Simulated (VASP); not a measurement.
Write the native input for VASP 6.6.1 that does the following.

* Task: single point
* Functional: r2SCAN
* Potentials or basis: VASP PAW PBE potentials, release 64 (Li_sv)
* Cutoff: 830 eV
* k mesh: 18 × 18 × 18
* Occupations: gaussian, width 0.15 eV
* Spin: no spin polarisation
* Dipole correction: no
* Further INCAR settings: ALGO = Normal; EDIFF = 1e-06; NBANDS = 8

The system is Li.

```
Li
1.0
     0.00000    2.23503    2.20200
     2.23503    0.00000    2.20200
     2.23503    2.23503    0.00000
Li
1
Direct
  0.00000 0.00000 0.00000
```

This cell differs from its parent crystal: strain +0.015 along x and y, +0.000 along z.

One way to write it, as run:

POSCAR

```
Li
1.0
    0.0000000000      2.2350300000      2.2020000000
    2.2350300000      0.0000000000      2.2020000000
    2.2350300000      2.2350300000      0.0000000000
Li
1
Direct
    0.0000000000      0.0000000000      0.0000000000
```

INCAR.step1

```
ALGO = Normal ; EDIFF = 1E-5
ENCUT = 830 ; GGA = PE
GGA_COMPAT = F ; ISMEAR = 0
LASPH = T ; LCHARG = F
LREAL = F ; LWAVE = T
NBANDS = 8 ; NELM = 120
PREC = Accurate ; SIGMA = 0.15
```

INCAR.step2

```
ALGO = Normal ; EDIFF = 1E-6
ENCUT = 830 ; GGA_COMPAT = F
ISIF = 2 ; ISMEAR = 0
ISTART = 1 ; LASPH = T
LCHARG = T ; LELF = T
LMIXTAU = T ; LREAL = F
LVHAR = T ; LWAVE = F
METAGGA = R2SCAN ; NBANDS = 8
NELM = 120 ; PREC = Accurate
SIGMA = 0.15
```

KPOINTS

```
k-points
0
Gamma
  18 18 18
```

Potentials or basis: VASP PAW PBE potentials, release 64 (Li_sv).

The run is started by

```sh
$ cat potpaw_PBE.64/Li_sv/POTCAR > POTCAR
$ cp INCAR.step1 INCAR
$ mpirun -np 1 vasp_std > vasp.out
$ cp INCAR.step2 INCAR
$ mpirun -np 1 vasp_std > vasp.out
```

It gave:

The pressure is -0.7 GPa and the band gap on the k mesh is zero (an odd number of electrons rules out a gap without spin polarisation).

Caveat: the cell differs from its parent crystal (strain +0.015 along x and y, +0.000 along z); the PAW data sets were made with another functional, which shifts forces and pressure a little.

It took 14 min on 1 thread of Oxide Virtual Turin-like Processor, on a shared host, peak memory 0.23 GiB.
